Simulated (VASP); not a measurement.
# TiS2 (P-3m1) in VASP: single point with PBE+U

Aim: the single point of TiS2 with PBE+U.

Everything below comes from runs of VASP 6.6.1. Logs are shortened: lines on timing, memory, paths and dates and some standing lists are left out, and cuts for length are marked.

### 1 The cell of the first run

It takes space group P-3m1 (No. 164, trigonal). The conventional cell has a = 3.397 Å, b = 3.397 Å, c = 5.691 Å, α = 90.00°, β = 90.00°, γ = 120.00°. Ti (site symmetry -3m) has 6 S at 2.42 Å within 3.2 Å. Within 3.2 Å of S (site symmetry 3m) lie 3 Ti at 2.42 Å.

### 2 Single point, PBE+U, collinear spin

INCAR

```
SYSTEM = TiS2
PREC = Accurate ; ENCUT = 500
EDIFF = 1E-6 ; ISMEAR = -1
SIGMA = 0.02 ; LREAL = .FALSE.
LASPH = .TRUE. ; NELM = 200
ALGO = Normal ; ISIF = 2
LWAVE = .FALSE. ; LCHARG = .FALSE.
ISPIN = 2 ; MAGMOM = 0 1 0 0 0 0
LORBIT = 11 ; LMAXMIX = 4
LDAU = .TRUE. ; LDAUTYPE = 2
LDAUL = 2 -1 ; LDAUU = 6.8 0
LDAUJ = 0 0 ; LDAUPRINT = 1
GGA = PE ; NBANDS = 37
ISYM = 0 ; GGA_COMPAT = .FALSE.
```

KPOINTS

```
regular mesh
0
G
  7 4 4
  0 0 0
```

POSCAR

```
TiS2
1.0
    3.3970007400      0.0000000000      0.0000000000
   -3.3970007400      5.8837778700      0.0000000000
    0.0000000000      0.0000000000      5.6910000000
Ti S
2 4
Direct
    0.0000000000      0.0000000000      0.0000000000
    0.0000000000      0.5000000000      0.0000000000
    0.3333333300      0.3333333300      0.2500000000
    0.3333333300      0.8333333300      0.2500000000
    0.6666666700      0.1666666700      0.7500000000
    0.6666666700      0.6666666700      0.7500000000
```

Potentials or basis: VASP PAW PBE potentials, release 64 (Ti_sv, S).

The run is started by

```console
cat potpaw_PBE.64/Ti_sv/POTCAR potpaw_PBE.64/S/POTCAR > POTCAR
mpirun -np 1 vasp_std > vasp.out
```

OUTCAR:

```text
SYSTEM = TiS2
   PREC = Accurate
   ENCUT = 500
   EDIFF = 1E-6
   ISMEAR = -1
   LREAL = .FALSE.
   LASPH = .TRUE.
   NELM = 200
   ISIF = 2
   ISPIN = 2
   LORBIT = 11
   GGA = PE
   ISYM = 0

 ion  position               nearest neighbor table
   1  0.000  0.000  0.000-   3 2.42   6 2.42   5 2.42   4 2.42   4 2.42   5 2.42
   2  0.000  0.500  0.000-   4 2.42   5 2.42   6 2.42   3 2.42   6 2.42   3 2.42
   3  0.333  0.333  0.250-   1 2.42   2 2.42   2 2.42
   4  0.333  0.833  0.250-   2 2.42   1 2.42   1 2.42
   5  0.667  0.167  0.750-   2 2.42   1 2.42   1 2.42
   6  0.667  0.667  0.750-   1 2.42   2 2.42   2 2.42

IMPORTANT INFORMATION: All symmetrisations will be switched off!
NOSYMM: (Re-)initialisation of all symmetry stuff for point group C_1.

----------------------------------------------------------------------------------------

                                     Primitive cell

  volume of cell :     113.7471

  direct lattice vectors                    reciprocal lattice vectors
     3.397000740  0.000000000  0.000000000     0.294377328  0.169958830  0.000000000
    -3.397000740  5.883777870  0.000000000     0.000000000  0.169958830  0.000000000
     0.000000000  0.000000000  5.691000000     0.000000000  0.000000000  0.175716043

  length of vectors
     3.397000740  6.794001476  5.691000000     0.339917659  0.169958830  0.175716043

  position of ions in fractional coordinates (direct lattice)
     0.000000000  0.000000000  0.000000000
     0.000000000  0.500000000  0.000000000
     0.333333330  0.333333330  0.250000000
     0.333333330  0.833333330  0.250000000
     0.666666670  0.166666670  0.750000000
     0.666666670  0.666666670  0.750000000

  ion indices of the primitive-cell ions
   primitive index   ion index
                 1           1
                 2           2
                 3           3
                 4           4
                 5           5
                 6           6

----------------------------------------------------------------------------------------

 KPOINTS: regular mesh

Automatic generation of k-mesh.
 Grid dimensions read from file:
 generate k-points for:    7    4    4

 Generating k-lattice:

  Cartesian coordinates                     Fractional coordinates (reciprocal lattice)
     0.042053904  0.024279833  0.000000000     0.142857143 -0.000000000  0.000000000
     0.000000000  0.042489707  0.000000000     0.000000000  0.250000000  0.000000000
     0.000000000  0.000000000  0.043929011     0.000000000  0.000000000  0.250000000

  Length of vectors
     0.048559666  0.042489707  0.043929011

  Shift w.r.t. Gamma in fractional coordinates (k-lattice)
     0.000000000  0.000000000  0.000000000

 -----------------------------------------------------------------------------
|                                                                             |
|           W    W    AA    RRRRR   N    N  II  N    N   GGGG   !!!           |
|           W    W   A  A   R    R  NN   N  II  NN   N  G    G  !!!           |
|           W    W  A    A  R    R  N N  N  II  N N  N  G       !!!           |
|           W WW W  AAAAAA  RRRRR   N  N N  II  N  N N  G  GGG   !            |
|           WW  WW  A    A  R   R   N   NN  II  N   NN  G    G                |
[... 133 lines left out ...]
  o =  0.0706  v =  0.0004  0.5667  0.0174  0.0001  0.8237  0.0000  0.0000  0.0000  0.0000  0.0000      0.0000  0.0000  0.0000  0.0000  0.0000  0.0000  0.0000  0.0000  0.0000  0.0000
  o =  0.0706  v =  0.0000  0.0000  0.0000  0.0000  0.0000  0.0004  0.5667  0.0175  0.0001  0.8237      0.0000  0.0000  0.0000  0.0000  0.0000  0.0000  0.0000  0.0000  0.0000  0.0000
  o =  0.0714  v =  0.8252  0.0002 -0.0164  0.5647 -0.0002  0.0000  0.0000  0.0000  0.0000  0.0000      0.0000  0.0000  0.0000  0.0000  0.0000  0.0000  0.0000  0.0000  0.0000  0.0000
  o =  0.0714  v =  0.0000  0.0000  0.0000  0.0000  0.0000  0.8252  0.0002 -0.0164  0.5647 -0.0003      0.0000  0.0000  0.0000  0.0000  0.0000  0.0000  0.0000  0.0000  0.0000  0.0000
  o =  0.2905  v =  0.0000  0.0000  0.0000  0.0000  0.0000  0.0579 -0.8195 -0.0004 -0.0840  0.5639      0.0000  0.0000  0.0000  0.0000  0.0000  0.0000  0.0000  0.0000  0.0000  0.0000
  o =  0.2905  v =  0.0579 -0.8195 -0.0004 -0.0840  0.5639  0.0000  0.0000  0.0000  0.0000  0.0000      0.0000  0.0000  0.0000  0.0000  0.0000  0.0000  0.0000  0.0000  0.0000  0.0000
  o =  0.2910  v =  0.0000  0.0000  0.0000  0.0000  0.0000 -0.5618 -0.0840 -0.0005  0.8210  0.0580      0.0000  0.0000  0.0000  0.0000  0.0000  0.0000  0.0000  0.0000  0.0000  0.0000
  o =  0.2910  v = -0.5618 -0.0840 -0.0005  0.8210  0.0580  0.0000  0.0000  0.0000  0.0000  0.0000      0.0000  0.0000  0.0000  0.0000  0.0000  0.0000  0.0000  0.0000  0.0000  0.0000

atom =   2  type =  1  l = 2

 onsite density matrix

spin component  1

  0.1414 -0.0000 -0.0000 -0.1023  0.0000
 -0.0000  0.2199  0.0002 -0.0000 -0.1027
 -0.0000  0.0002  0.0634 -0.0002  0.0000
 -0.1023 -0.0000 -0.0002  0.2209  0.0001
  0.0000 -0.1027  0.0000  0.0001  0.1413

spin component  2

  0.1414 -0.0000 -0.0000 -0.1023  0.0000
 -0.0000  0.2199  0.0002 -0.0000 -0.1027
 -0.0000  0.0002  0.0634 -0.0002  0.0000
 -0.1023 -0.0000 -0.0002  0.2209  0.0001
  0.0000 -0.1027  0.0000  0.0001  0.1413

 occupancies and eigenvectors

  o =  0.0634  v =  0.0133 -0.0103  0.9997  0.0097 -0.0142  0.0000  0.0000  0.0000  0.0000  0.0000      0.0000  0.0000  0.0000  0.0000  0.0000  0.0000  0.0000  0.0000  0.0000  0.0000
  o =  0.0634  v =  0.0000  0.0000  0.0000  0.0000  0.0000  0.0133 -0.0103  0.9997  0.0097 -0.0141      0.0000  0.0000  0.0000  0.0000  0.0000  0.0000  0.0000  0.0000  0.0000  0.0000
  o =  0.0706  v =  0.0003  0.5667  0.0175  0.0001  0.8237  0.0000  0.0000  0.0000  0.0000  0.0000      0.0000  0.0000  0.0000  0.0000  0.0000  0.0000  0.0000  0.0000  0.0000  0.0000
  o =  0.0706  v =  0.0000  0.0000  0.0000  0.0000  0.0000  0.0004  0.5667  0.0174  0.0001  0.8237      0.0000  0.0000  0.0000  0.0000  0.0000  0.0000  0.0000  0.0000  0.0000  0.0000
  o =  0.0714  v =  0.8252  0.0003 -0.0164  0.5647 -0.0002  0.0000  0.0000  0.0000  0.0000  0.0000      0.0000  0.0000  0.0000  0.0000  0.0000  0.0000  0.0000  0.0000  0.0000  0.0000
  o =  0.0714  v =  0.0000  0.0000  0.0000  0.0000  0.0000  0.8252  0.0002 -0.0164  0.5647 -0.0003      0.0000  0.0000  0.0000  0.0000  0.0000  0.0000  0.0000  0.0000  0.0000  0.0000
  o =  0.2905  v =  0.0000  0.0000  0.0000  0.0000  0.0000  0.0580 -0.8195 -0.0004 -0.0842  0.5639      0.0000  0.0000  0.0000  0.0000  0.0000  0.0000  0.0000  0.0000  0.0000  0.0000
  o =  0.2905  v =  0.0577 -0.8196 -0.0004 -0.0838  0.5639  0.0000  0.0000  0.0000  0.0000  0.0000      0.0000  0.0000  0.0000  0.0000  0.0000  0.0000  0.0000  0.0000  0.0000  0.0000
  o =  0.2910  v =  0.0000  0.0000  0.0000  0.0000  0.0000 -0.5618 -0.0841 -0.0005  0.8210  0.0581      0.0000  0.0000  0.0000  0.0000  0.0000  0.0000  0.0000  0.0000  0.0000  0.0000
  o =  0.2910  v = -0.5618 -0.0838 -0.0005  0.8210  0.0578  0.0000  0.0000  0.0000  0.0000  0.0000      0.0000  0.0000  0.0000  0.0000  0.0000  0.0000  0.0000  0.0000  0.0000  0.0000

 number of electron      47.9999996 magnetization      -0.0000050

 Free energy of the ion-electron system (eV)
  ---------------------------------------------------
  ext. energy  EPLUGINS =         0.00000000
  ---------------------------------------------------
  free energy    TOTEN  =       -30.90902702 eV

  energy without entropy =      -30.90902701  energy(sigma->0) =      -30.90902702

 E-fermi :   6.1461     XC(G=0): -10.1437

 val. band max:        5.8182353949   @ k =   0.0000   0.0000   0.0000
 cond. band min:       6.4621797720   @ k =   0.0000   0.0000   0.5000
 fundamental gap:      0.6439443770
 Fermi energy:         6.1460949794

 spin component 1

 k-point     1 :       0.0000    0.0000    0.0000
  band No.  band energies     occupation
      1     -53.6364      1.00000
      2     -53.6250      1.00000
      3     -29.8648      1.00000
      4     -29.7807      1.00000
      5     -29.7716      1.00000
      6     -29.7581      1.00000
[... 1865 lines left out ...]
     35      13.2938      0.00000
     36      14.1166      0.00000

 [... further k-points ...]

 [bands above 36 left out]

------------------------ aborting loop because EDIFF is reached ----------------------------------------

  FORCE on cell =-STRESS in cart. coord.  units (eV):
  Direction    XX          YY          ZZ          XY          YZ          ZX
  --------------------------------------------------------------------------------------
  -------------------------------------------------------------------------------------
  Total        6.3327096      6.2383388      4.7046034     -0.0151088      0.0027945      0.0022189
  in kB       89.1989335     87.8696800     66.2663579     -0.2128136      0.0393620      0.0312537
  external PRESSURE =      81.1116571 kB  Pullay stress =       0.0000000 kB

 VOLUME and BASIS-vectors are now :
 -----------------------------------------------------------------------------
  energy-cutoff  :      500.00
  volume of cell :      113.75
      direct lattice vectors                 reciprocal lattice vectors
     3.397000740  0.000000000  0.000000000     0.294377328  0.169958830  0.000000000
    -3.397000740  5.883777870  0.000000000     0.000000000  0.169958830  0.000000000
     0.000000000  0.000000000  5.691000000     0.000000000  0.000000000  0.175716043

 POSITION                                       TOTAL-FORCE (eV/Angst)
 -----------------------------------------------------------------------------------
      0.00000      0.00000      0.00000        -0.000003     -0.000001      0.000002
     -1.69850      2.94189      0.00000         0.000004      0.000006     -0.000000
      0.00000      1.96126      1.42275         0.000305      0.000481      0.397600
     -1.69850      4.90315      1.42275         0.000307      0.000489      0.397600
      1.69850      0.98063      4.26825        -0.000307     -0.000491     -0.397601
      0.00000      3.92252      4.26825        -0.000306     -0.000485     -0.397601
 -----------------------------------------------------------------------------------
    total drift:                               -0.000001      0.000008     -0.000003

  FREE ENERGIE OF THE ION-ELECTRON SYSTEM (eV)
  ---------------------------------------------------
  free  energy   TOTEN  =       -30.9090270167 eV

  energy  without entropy=      -30.9090270147  energy(sigma->0) =      -30.90902702

 total charge

# of ion       s       p       d       tot
------------------------------------------
    1        2.214   6.233   1.554  10.000
    2        2.214   6.233   1.554  10.000
    3        1.353   2.419   0.000   3.773
    4        1.353   2.419   0.000   3.773
    5        1.353   2.419   0.000   3.773
    6        1.353   2.419   0.000   3.773
--------------------------------------------------
tot          9.841  22.142   3.108  35.091

 magnetization (x)

# of ion       s       p       d       tot
------------------------------------------
    1        0.000  -0.000   0.000   0.000
    2       -0.000   0.000  -0.000  -0.000
    3       -0.000   0.000   0.000   0.000
    4       -0.000   0.000   0.000   0.000
    5       -0.000   0.000   0.000   0.000
    6       -0.000   0.000   0.000   0.000
--------------------------------------------------
tot         -0.000   0.000  -0.000  -0.000
```

It took 21 min on 1 thread of Intel Xeon 8259CL, shared host; peak memory 0.48 GiB.

What came out:

```yaml
Free_energy: -30.9090 eV
Pressure: 8.1 GPa
Largest_force: 0.398 eV/Å
Band_gap_on_the_k_mesh: 0.64 eV
Net_moment: 0.00 μB per cell
Valence_electrons_inside_the_program's_atomic_spheres: Ti 10.00; S 3.77
```

Forces on the atoms (eV/Å):
```
Ti   0.000  0.000  0.000
Ti   0.000  0.000  0.000
S    0.000  0.000  0.398
S    0.000  0.000  0.398
S    0.000  0.000 -0.398
S    0.000  0.000 -0.398
```

Stress tensor (GPa, compression positive):
```
 8.92 -0.02  0.00
-0.02  8.79  0.00
 0.00  0.00  6.63
```

Eigenvalues of the final occupation matrices:
| site | spin | trace | eigenvalues |
| --- | --- | --- | --- |
| site 1 d | 1 | 0.79 | 0.06 0.07 0.07 0.29 0.29 |
| site 1 d | 2 | 0.79 | 0.06 0.07 0.07 0.29 0.29 |
| site 2 d | 1 | 0.79 | 0.06 0.07 0.07 0.29 0.29 |
| site 2 d | 2 | 0.79 | 0.06 0.07 0.07 0.29 0.29 |

A k mesh can miss the band edges.
